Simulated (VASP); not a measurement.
Runs of VASP 6.6.1 on Fe. The structure is that of space group Im-3m (No. 229), or close to it. The cells are those of the table. 

```tsv
level	spin	cell	k mesh	gap on the mesh (eV)	pressure (GPa)	moment (μB)
r2SCAN	collinear, ferromagnetic start	a = 2.450 Å, angles 109.5°, 1 atom	22 × 22 × 22	none	(a)	2.61
r2SCAN	collinear, ferromagnetic start	a = 2.467 Å, angles 109.5°, 1 atom	22 × 22 × 22	none	3.4	2.64
PBE	collinear, ferromagnetic start	a = 2.499 Å, angles 109.5°, 1 atom	10 × 10 × 10	none	(b)	2.16
r2SCAN	off	a = 2.484 Å, angles 109.5°, 1 atom	22 × 22 × 22	none	-31.4	-
```

Alike in all rows: task single point; potentials or basis VASP PAW PBE potentials, release 64 (Fe); cutoff (eV) 520; smearing gaussian 0.05 eV.

Problem. Estimate the missing entries.

Solution. (a) 7.3; (b) -11.5.

Caveats: the PAW data sets were made with another functional, which shifts forces and pressure a little (at least some runs); the cell stands under pressure (at least some runs); the cell stands under tension (at least some runs).

A gap of «none» marks levels without a gap at the run's occupations.

Wall times: PBE single point, 17 s; r2SCAN single point (3 runs), 1.9 to 4.5 min each. They ran on one MPI rank of Intel Xeon Platinum 8559C (Emerald Rapids). Launch command: `mpirun -np 1 vasp_std > vasp.out`. Each time covers all that its run computed. The hosts were shared with other jobs, which can slow a run.
